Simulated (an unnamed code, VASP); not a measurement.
## One calculation of YCl, two programs

File INCAR:

```
SYSTEM = YCl
  PREC = Accurate
  ENCUT = 520
  EDIFF = 1E-8
  ISMEAR = -1
  SIGMA = 0.02
  LREAL = .FALSE.
  LASPH = .TRUE.
  NELM = 60
  ALGO = Normal
  ISIF = 2
  LWAVE = .FALSE.
  LCHARG = .FALSE.
  GGA = PS
  LEFG = .TRUE.
  NBANDS = 26
```

The input KPOINTS:

```
Automatic mesh
0
G
  8 8 8
  0 0 0
```

POSCAR

```
YCl
1.0
    1.8378510882      1.0610838204      8.9877025475
   -1.8378510882      1.0610838204      8.9877025475
    0.0000000000     -2.1221676409      8.9877025475
Y Cl
2 2
Direct
    0.2168300000      0.2168300000      0.2168300000
    0.7831700000      0.7831700000      0.7831700000
    0.3883000000      0.3883000000      0.3883000000
    0.6117000000      0.6117000000      0.6117000000
```

Input for the unnamed code:

```yaml
crystal:
  lattice:
    - [1.8378510882, 1.0610838204, 8.9877025475]
    - [-1.8378510882, 1.0610838204, 8.9877025475]
    - [0.0, -2.1221676409, 8.9877025475]
  atoms:
    - { symbol: "Y", position: [0.21683, 0.21683, 0.21683] }
    - { symbol: "Y", position: [0.78317, 0.78317, 0.78317] }
    - { symbol: Cl, position: [0.3883, 0.3883, 0.3883] }
    - { symbol: Cl, position: [0.6117, 0.6117, 0.6117] }
kpoints:
  mp_grid: { grid: [8, 8, 8] }
scf:
  occupations: { method: fermi_dirac, width: 0.02 }
hamiltonian:
  xc: pbesol
  pseudopotentials: { kind: all_electron, datasets: crystal }
output:
  forces: true
  stress: true
  eigenvalues: true
  efg: { contact_densities: true }
```

Alike in both runs: task electric field gradients; functional PBEsol; k mesh 8 × 8 × 8; occupations fermi-dirac, width 0.02 eV; no spin polarisation.

|  | VASP | unnamed code |
| --- | --- | --- |
| version | VASP 6.6.1 | unnamed code |
| potentials or method | VASP PAW PBE potentials, release 64 (Y_sv, Cl), cutoff 520 eV | all-electron PAW with datasets made for the crystal, scalar-relativistic |

```csv
,VASP,unnamed code,unnamed code less VASP
pressure (GPa),2.4,2.4,+0.06
"traceless stress, the component that is largest in VASP (GPa)",2.04,1.98,-0.053
rms of the force components (eV/Å),0.185,0.181,-0.0048
size of Vzz on the site where it differs most (V/Å²),33.2,35.7,+2.51
```

VASP's potentials were made for PBE, not for PBEsol. Atom by atom the forces differ by 0.007 eV/Å (rms over components). The unnamed code ran all-electron here, and VASP with PAW potentials.

How long it took:

|  | unnamed code | VASP |
| --- | --- | --- |
| wall time | 30 s | not given |
| run on | 1 thread | 1 core |
| processor | Arm Neoverse V2 | Intel Xeon Platinum 8259CL (Skylake/Cascade Lake) |
| launch command | `dft run input.yaml --threads 1 --pin off --max-ram 4096MiB --backend cpu --events-out ev --progress --plain --runs-dir out` | `mpirun -np 1 vasp_std > vasp.out` |

Each time is that of a single run on a host shared with other jobs, which can slow it. A run may also have computed things that aren't shown. The unnamed code was a development build.
